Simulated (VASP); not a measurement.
# GaP (F-43m) in VASP: single point with LDA

Aim: the single point of GaP with LDA.

Everything below comes from runs of VASP 6.6.1. Logs are shortened: lines on timing, memory, paths and dates and some standing lists are left out, and cuts for length are marked.

**1. The cell of the first run**

Symmetry: F-43m, No. 216, cubic system. Conventional cell: a = 5.391 Å, b = 5.391 Å, c = 5.391 Å, α = 90.00°, β = 90.00°, γ = 90.00°. Within 3.1 Å of Ga (site symmetry -43m) lie 4 P at 2.33 Å. P (site symmetry -43m) has 4 Ga at 2.33 Å within 3.1 Å.

**2. Single point, LDA**

INCAR

```
SYSTEM = GaP
PREC     = Accurate       ! precision mode
ENCUT    = 500            ! plane-wave cutoff, eV
EDIFF    = 1E-6           ! SCF threshold, eV
ISMEAR   = 0              ! smearing method
SIGMA    = 0.02           ! smearing width, eV
LREAL    = .FALSE.        ! projectors in reciprocal space
LASPH    = .TRUE.         ! aspherical terms in the spheres
NELM     = 120            ! most SCF steps
ALGO     = Normal         ! electronic algorithm
ISIF     = 2              ! what is computed and relaxed
LWAVE    = .FALSE.        ! write WAVECAR
LCHARG   = .FALSE.        ! write CHGCAR
NBANDS   = 16             ! bands
GGA_COMPAT= .FALSE.
```

KPOINTS

```
Automatic mesh
0
G
  8 8 8
  0 0 0
```

POSCAR

```
GaP
1.0
    0.0000000000      2.6956990927      2.6956990927
    2.6956990927      0.0000000000      2.6956990927
    2.6956990927      2.6956990927      0.0000000000
Ga P
1 1
Direct
    0.0000000000      0.0000000000      0.0000000000
    0.7500000000      0.7500000000      0.7500000000
```

Potentials or basis: VASP PAW LDA potentials, release 64 (Ga_d, P).

Command:

```sh
> cat potpaw_LDA.64/Ga_d/POTCAR potpaw_LDA.64/P/POTCAR > POTCAR
> mpirun -np 1 vasp_std > vasp.out
```

OUTCAR:

```text
SYSTEM = GaP
   PREC = Accurate
   ENCUT = 500
   EDIFF = 1E-6
   ISMEAR = 0
   LREAL = .FALSE.
   LASPH = .TRUE.
   NELM = 120
   ISIF = 2

 ion  position               nearest neighbor table
   1  0.000  0.000  0.000-   2 2.33   2 2.33   2 2.33   2 2.33
   2  0.750  0.750  0.750-   1 2.33   1 2.33   1 2.33   1 2.33

  LATTYP: Found a face centered cubic cell.
 ALAT       =     5.3913981854

  Lattice vectors:

 A1 = (   0.0000000000,   2.6956990927,   2.6956990927)
 A2 = (   2.6956990927,   0.0000000000,   2.6956990927)
 A3 = (   2.6956990927,   2.6956990927,   0.0000000000)

Analysis of symmetry for initial positions (statically):
=====================================================================
 Subroutine PRICEL returns:
 Original cell was already a primitive cell.

 Routine SETGRP: Setting up the symmetry group for a
 face centered cubic supercell.

 Subroutine GETGRP returns: Found 24 space group operations
 (whereof 24 operations were pure point group operations)
 out of a pool of 48 trial point group operations.

The static configuration has the point symmetry T_d .

Analysis of symmetry for dynamics (positions and initial velocities):
=====================================================================
 Subroutine PRICEL returns:
 Original cell was already a primitive cell.

 Routine SETGRP: Setting up the symmetry group for a
 face centered cubic supercell.

 Subroutine GETGRP returns: Found 24 space group operations
 (whereof 24 operations were pure point group operations)
 out of a pool of 48 trial point group operations.

The dynamic configuration has the point symmetry T_d .

 Subroutine INISYM returns: Found 24 space group operations
 (whereof 24 operations are pure point group operations),
 and found     1 'primitive' translations

----------------------------------------------------------------------------------------

                                     Primitive cell

  volume of cell :      39.1782

  direct lattice vectors                    reciprocal lattice vectors
     0.000000000  2.695699093  2.695699093    -0.185480643  0.185480643  0.185480643
     2.695699093  0.000000000  2.695699093     0.185480643 -0.185480643  0.185480643
     2.695699093  2.695699093  0.000000000     0.185480643  0.185480643 -0.185480643

  length of vectors
     3.812294217  3.812294217  3.812294217     0.321261897  0.321261897  0.321261897

  position of ions in fractional coordinates (direct lattice)
     0.000000000  0.000000000  0.000000000
     0.750000000  0.750000000  0.750000000

  ion indices of the primitive-cell ions
   primitive index   ion index
                 1           1
                 2           2

----------------------------------------------------------------------------------------

 KPOINTS: Automatic mesh

Automatic generation of k-mesh.
 Grid dimensions read from file:
 generate k-points for:    8    8    8

 Generating k-lattice:

  Cartesian coordinates                     Fractional coordinates (reciprocal lattice)
    -0.023185080  0.023185080  0.023185080     0.125000000  0.000000000  0.000000000
     0.023185080 -0.023185080  0.023185080     0.000000000  0.125000000  0.000000000
     0.023185080  0.023185080 -0.023185080     0.000000000  0.000000000  0.125000000

  Length of vectors
     0.040157737  0.040157737  0.040157737

  Shift w.r.t. Gamma in fractional coordinates (k-lattice)
     0.000000000  0.000000000  0.000000000

 Subroutine IBZKPT returns following result:
 ===========================================

 Found     29 irreducible k-points:

 Following reciprocal coordinates:
            Coordinates               Weight
  0.000000  0.000000  0.000000      1.000000
  0.125000  0.000000  0.000000      8.000000
  0.250000  0.000000  0.000000      8.000000
  0.375000  0.000000  0.000000      8.000000
  0.500000  0.000000  0.000000      4.000000
  0.125000  0.125000  0.000000      6.000000
[... 16 lines left out ...]
  0.500000  0.250000  0.125000     48.000000
 -0.375000  0.250000  0.125000     24.000000
 [... further k-points ...]
   k-points           NKPTS =     29   k-points in BZ     NKDIM =     29   number of bands    NBANDS=     16
   number of dos      NEDOS =    301   number of ions     NIONS =      2
   total plane-waves  NPLWV =  21952
   dimension x,y,z NGX =    28 NGY =   28 NGZ =   28
   dimension x,y,z NGXF=    56 NGYF=   56 NGZF=   56
   ions per type =               1   1
   NGX,Y,Z   is equivalent  to a cutoff of  12.21, 12.21, 12.21 a.u.
   NGXF,Y,Z  is equivalent  to a cutoff of  24.42, 24.42, 24.42 a.u.
 SYSTEM =  GaP
   PREC   = accura    normal or accurate (medium, high low for compatibility)
   ISTART =      0    job   : 0-new  1-cont  2-samecut
   ICHARG =      2    charge: 1-file 2-atom 10-const
   ISPIN  =      1    spin polarized calculation?
   LNONCOLLINEAR =      F non collinear calculations
   LSORBIT =      F    spin-orbit coupling
   LASPH  =      T    aspherical Exc in radial PAW
   ENCUT  =  500.0 eV  36.75 Ry    6.06 a.u.   6.95  6.95  6.95*2*pi/ulx,y,z
   NELM   =    120;   NELMIN=  2; NELMDL= -5     # of ELM steps
   EDIFF  = 0.1E-05   stopping-criterion for ELM
   LREAL  =      F    real-space projection
   EDIFFG = 0.1E-04   stopping-criterion for IOM
   NSW    =      0    number of steps for IOM
   IBRION =     -1    ionic relax: 0-MD 1-quasi-New 2-CG
   NFREE  =      0    steps in history (QN), initial steepest desc. (CG)
   ISIF   =      2    stress and relaxation
   ISYM   =      2    0-nonsym 1-usesym 2-fastsym
   POTIM  = 0.5000    time-step for ionic-motion
   TEBEG  =    0.0;   TEEND  =   0.0 temperature during run
   PSTRESS=    0.0 pullay stress
   NELECT =      18.0000    total number of electrons
   NUPDOWN=      -1.0000    fix difference up-down
   EMIN   =  10.00;   EMAX   =-10.00  energy-range for DOS
   EFERMI =   0.00;   METHOD = LEGACY
   ISMEAR =     0;   SIGMA  =   0.02  broadening in eV -4-tet -1-fermi 0-gaus
   EFERMI_NEDOS =   21; number of points for ismear=-14 and -15
   IALGO  =     38    algorithm
   IMIX   =      4    mixing-type and parameters
     AMIX     =   0.40;   BMIX     =  1.00
     AMIX_MAG =   1.60;   BMIX_MAG =  1.00
  volume/ion in A,a.u.               =      19.59       132.19
  Fermi-wavevector in a.u.,A,eV,Ry     =   1.263235  2.387169 21.711680  1.595763
  Thomas-Fermi vector in A             =   2.396603
   LORBIT       =      0    0 simple, 1 ext, 2 COOP (PROOUT), +10 PAW based schemes
   GGA     = CA    functional components
   LHFCALC =     F    Hartree Fock is set to
   AEXX    =    0.0000 exact exchange contribution
   IVDW    =     0    specifies the selected vdW correction
   LEPSILON=     F    determine dielectric tensor
   LRPA    =     F    only Hartree local field effects (RPA)
 non-spin polarized calculation
 Gauss-broadening in eV      SIGMA  =   0.02
  energy-cutoff  :      500.00
  volume of cell :       39.18
 maximum number of plane-waves:      1006
   NGX = 13   NGY = 13   NGZ = 13

 number of electron      17.9999998 magnetization

 Free energy of the ion-electron system (eV)
  ---------------------------------------------------
  ext. energy  EPLUGINS =         0.00000000
  ---------------------------------------------------
  free energy    TOTEN  =       -10.45066373 eV

  energy without entropy =      -10.45066373  energy(sigma->0) =      -10.45066373

 E-fermi :   4.9416     XC(G=0): -10.3106

 val. band max:        4.8479816379   @ k =   0.0000   0.0000   0.0000
 cond. band min:       6.2777066057   @ k =   0.5000   0.5000   0.0000
 fundamental gap:      1.4297249678
 Fermi energy:         4.9415775607

 k-point     1 :       0.0000    0.0000    0.0000
  band No.  band energies     occupation
      1      -9.9178      2.00000
      2      -9.9178      2.00000
      3      -9.9178      2.00000
      4      -9.8095      2.00000
      5      -9.8095      2.00000
      6      -7.9122      2.00000
[... 8 lines left out ...]
     15      14.6920      0.00000
     16      14.6920      0.00000

 k-point     2 :       0.1250    0.0000    0.0000
  band No.  band energies     occupation
      1      -9.9324      2.00000
      2      -9.9127      2.00000
      3      -9.9127      2.00000
      4      -9.8096      2.00000
      5      -9.8096      2.00000
      6      -7.7011      2.00000
[... 8 lines left out ...]
     15      14.0095      0.00000
     16      14.4232      0.00000

 k-point     3 :       0.2500    0.0000    0.0000
  band No.  band energies     occupation
      1      -9.9642      2.00000
      2      -9.9017      2.00000
      3      -9.9017      2.00000
      4      -9.8082      2.00000
      5      -9.8082      2.00000
      6      -7.1008      2.00000
[... 8 lines left out ...]
     15      13.8103      0.00000
     16      14.6116      0.00000

 k-point     4 :       0.3750    0.0000    0.0000
  band No.  band energies     occupation
      1      -9.9929      2.00000
      2      -9.8934      2.00000
      3      -9.8934      2.00000
      4      -9.8040      2.00000
      5      -9.8040      2.00000
      6      -6.2526      2.00000
[... 8 lines left out ...]
     15      15.0512      0.00000
     16      15.0512      0.00000

 k-point     5 :       0.5000    0.0000    0.0000
  band No.  band energies     occupation
      1     -10.0041      2.00000
      2      -9.8908      2.00000
      3      -9.8908      2.00000
      4      -9.8014      2.00000
      5      -9.8014      2.00000
      6      -5.7190      2.00000
[... 8 lines left out ...]
     15      16.6186      0.00000
     16      16.6186      0.00000

 k-point     6 :       0.1250    0.1250    0.0000
  band No.  band energies     occupation
      1      -9.9417      2.00000
      2      -9.9078      2.00000
      3      -9.9078      2.00000
      4      -9.8141      2.00000
      5      -9.8060      2.00000
      6      -7.6312      2.00000
[... 8 lines left out ...]
     15      14.8119      0.00000
     16      14.9409      0.00000

 k-point     7 :       0.2500    0.1250    0.0000
  band No.  band energies     occupation
      1      -9.9667      2.00000
      2      -9.8985      2.00000
      3      -9.8963      2.00000
      4      -9.8177      2.00000
      5      -9.8027      2.00000
      6      -7.1598      2.00000
[... 8 lines left out ...]
     15      14.9091      0.00000
     16      15.9012      0.00000

 k-point     8 :       0.3750    0.1250    0.0000
  band No.  band energies     occupation
      1      -9.9915      2.00000
      2      -9.8914      2.00000
      3      -9.8868      2.00000
      4      -9.8158      2.00000
      5      -9.7996      2.00000
      6      -6.3761      2.00000
[... 8 lines left out ...]
     15      15.6248      0.00000
     16      15.7913      0.00000

 k-point     9 :       0.5000    0.1250    0.0000
  band No.  band energies     occupation
      1     -10.0049      2.00000
      2      -9.8884      2.00000
      3      -9.8836      2.00000
      4      -9.8091      2.00000
      5      -9.8000      2.00000
      6      -5.6390      2.00000
[... 8 lines left out ...]
     15      16.6194      0.00000
     16      16.8286      0.00000
[... 172 lines left out ...]
 k-point    19 :       0.5000    0.3750    0.0000
  band No.  band energies     occupation
      1     -10.0330      2.00000
      2      -9.8571      2.00000
      3      -9.8517      2.00000
      4      -9.8418      2.00000
      5      -9.7890      2.00000
      6      -4.9977      2.00000
[... 8 lines left out ...]
     15      16.9571      0.00000
     16      18.1950      0.00000

 k-point    20 :      -0.3750    0.3750    0.0000
  band No.  band energies     occupation
      1     -10.0242      2.00000
      2      -9.8681      2.00000
      3      -9.8561      2.00000
      4      -9.8314      2.00000
      5      -9.7961      2.00000
      6      -4.7896      2.00000
[... 8 lines left out ...]
     15      15.2816      0.00000
     16      19.6610      0.00000

 k-point    21 :       0.5000    0.5000    0.0000
  band No.  band energies     occupation
      1     -10.0416      2.00000
      2      -9.8502      2.00000
      3      -9.8462      2.00000
      4      -9.8462      2.00000
      5      -9.7855      2.00000
      6      -4.7552      2.00000
[... 8 lines left out ...]
     15      17.3560      0.00000
     16      17.9168      0.00000

 k-point    22 :       0.3750    0.2500    0.1250
  band No.  band energies     occupation
      1      -9.9883      2.00000
      2      -9.8888      2.00000
      3      -9.8843      2.00000
      4      -9.8218      2.00000
      5      -9.7995      2.00000
      6      -6.5892      2.00000
[... 8 lines left out ...]
     15      16.0339      0.00000
     16      17.2611      0.00000

 k-point    23 :       0.5000    0.2500    0.1250
  band No.  band energies     occupation
      1     -10.0041      2.00000
      2      -9.8850      2.00000
      3      -9.8743      2.00000
      4      -9.8195      2.00000
      5      -9.7997      2.00000
      6      -5.7864      2.00000
[... 8 lines left out ...]
     15      16.4108      0.00000
     16      17.7197      0.00000

 k-point    24 :      -0.3750    0.2500    0.1250
  band No.  band energies     occupation
      1     -10.0099      2.00000
      2      -9.8845      2.00000
      3      -9.8708      2.00000
      4      -9.8156      2.00000
      5      -9.8015      2.00000
      6      -5.2880      2.00000
[... 8 lines left out ...]
     15      16.8436      0.00000
     16      17.4324      0.00000

 [... further k-points ...]
[... 5 lines left out ...]
  --------------------------------------------------------------------------------------
  -------------------------------------------------------------------------------------
  Total        0.0167538      0.0167538      0.0167538     -0.0000000      0.0000000     -0.0000000
  in kB        0.6851399      0.6851399      0.6851399     -0.0000000      0.0000000     -0.0000000
  external PRESSURE =       0.6851399 kB  Pullay stress =       0.0000000 kB

 VOLUME and BASIS-vectors are now :
 -----------------------------------------------------------------------------
  energy-cutoff  :      500.00
  volume of cell :       39.18
      direct lattice vectors                 reciprocal lattice vectors
     0.000000000  2.695699093  2.695699093    -0.185480643  0.185480643  0.185480643
     2.695699093  0.000000000  2.695699093     0.185480643 -0.185480643  0.185480643
     2.695699093  2.695699093  0.000000000     0.185480643  0.185480643 -0.185480643

 POSITION                                       TOTAL-FORCE (eV/Angst)
 -----------------------------------------------------------------------------------
      0.00000      0.00000      0.00000        -0.000000     -0.000000     -0.000000
      4.04355      4.04355      4.04355         0.000000      0.000000      0.000000
 -----------------------------------------------------------------------------------
    total drift:                               -0.000000     -0.000000     -0.000000

  FREE ENERGIE OF THE ION-ELECTRON SYSTEM (eV)
  ---------------------------------------------------
  free  energy   TOTEN  =       -10.4506637282 eV

  energy  without entropy=      -10.4506637282  energy(sigma->0) =      -10.45066373
```

Run time: 14 s. Hardware: 1 thread of Intel Xeon 8481C, shared host; peak memory 0.14 GiB.

Results:

* Free energy: -10.4507 eV
* Pressure: 0.1 GPa
* Band gap on the k mesh: 1.43 eV (least direct gap 1.91 eV)

Levels at points of the mesh, in eV from the valence-band top:
```csv
k point,band 5,band 6,band 7,band 8,band 9,band 10,band 11,band 12,band 13,band 14
"(0.00, 0.00, 0.00)",-14.66,-12.76,0.00,0.00,0.00,1.91,3.78,3.78,3.78,8.64
"(0.50, 0.00, 0.00)",-14.65,-10.57,-6.90,-1.18,-1.18,1.62,4.62,4.62,8.11,10.88
"(0.50, 0.50, 0.00)",-14.63,-9.60,-7.00,-2.82,-2.82,1.43,1.65,10.70,10.70,11.27
```

A k mesh can miss the band edges.
